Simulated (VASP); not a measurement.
**ZnO: single point with PBE+D3(BJ)**

System: ZnO, a slab with vacuum.

```
CELL_PARAMETERS angstrom
3.36000 0.00000 0.00000
-1.68000 2.90985 0.00000
0.00000 0.00000 28.00000
ATOMIC_POSITIONS crystal
Zn 0.33333 0.66667 0.51275
O 0.66667 0.33333 0.48725
```

```json
{
 "Program": "VASP 6.6.1",
 "Task": "single point",
 "Functional": "PBE",
 "Dispersion": "D3(BJ)",
 "Potentials or basis": "VASP PAW PBE potentials, release 64 (Zn, O)",
 "Cutoff": "520 eV",
 "k mesh": "9 × 9 × 1",
 "Occupations": "gaussian, width 0.02 eV",
 "Spin": "no spin polarisation"
}
```

- Largest force: 2.811 eV/Å
- Band gap on the k mesh: 1.14 eV
- Dispersion energy per atom: -0.076 eV

Forces in eV/Å, atoms in the order of the input:
```
Zn   0.000  0.000 -2.811
O    0.000  0.000  2.811
```

Levels at points of the mesh, in eV from the valence-band top:
```
           k point  band 6  band 7  band 8  band 9  band 10  band 11  band 12  band 13
(0.00, 0.00, 0.00)   -4.80   -2.48    0.00    0.00     1.14     3.77     4.31     5.14
```

It took 2.1 min on 1 thread of Intel(R) Xeon(R) Processor (Emerald Rapids), on a shared host, peak memory 0.41 GiB.
